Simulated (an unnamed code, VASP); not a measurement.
SnO: VASP beside the unnamed code

```xyz
4
Lattice="3.6528 0.0000 0.0000 0.0000 3.6528 0.0000 0.0000 0.0000 4.6562" Properties=species:S:1:pos:R:3 pbc="T T T"
Sn    0.0000    1.8264    1.1435
Sn    1.8264    0.0000    3.5127
O     0.0000    0.0000    0.0000
O     1.8264    1.8264    0.0000
```

Alike in both runs: task single point; functional LDA; k mesh 10 × 10 × 8; occupations gaussian, width 0.15 eV; no spin polarisation.

```csv
,VASP,unnamed code
version,VASP 6.6.1,unnamed code
potentials or method,"VASP PAW LDA potentials, release 64 (Sn_d, O), cutoff 520 eV","scalar-relativistic, plane waves, PAW"
valence electrons in the cell,40,40
```

|  | VASP | unnamed code | unnamed code less VASP |
| --- | --- | --- | --- |
| gap on the k mesh at the Fermi level (eV) | none | none | - |
| pressure (GPa) | 8.6 | 7.9 | -0.70 |
| traceless stress, the component that is largest in VASP (GPa) | -2.81 | -2.81 | -0.003 |
| rms of the force components (eV/Å) | 0.413 | 0.344 | -0.0696 |

LDA's correlation is that of Perdew and Zunger in VASP and of Perdew and Wang (1992) in the unnamed code. Atom by atom the forces differ by 0.070 eV/Å (rms over components). A gap of «none» marks a metal or a gap that the smearing closes.

Run times:

|  | VASP | unnamed code |
| --- | --- | --- |
| wall time | not given | 11 s |
| run on | 1 core | 1 thread |
| processor | AMD EPYC 9R45 (Zen 5) | AMD EPYC 7R43 (Zen 3) |
| launch command | `mpirun -np 1 vasp_std > vasp.out` | `dft run input.yaml --threads 1 --pin off --max-ram 2048MiB --backend cpu --events-out ev --progress --plain --runs-dir out` |

Each run was timed once on a shared host, so it is rough. A time includes anything else that the run computed. The unnamed code was a development build.
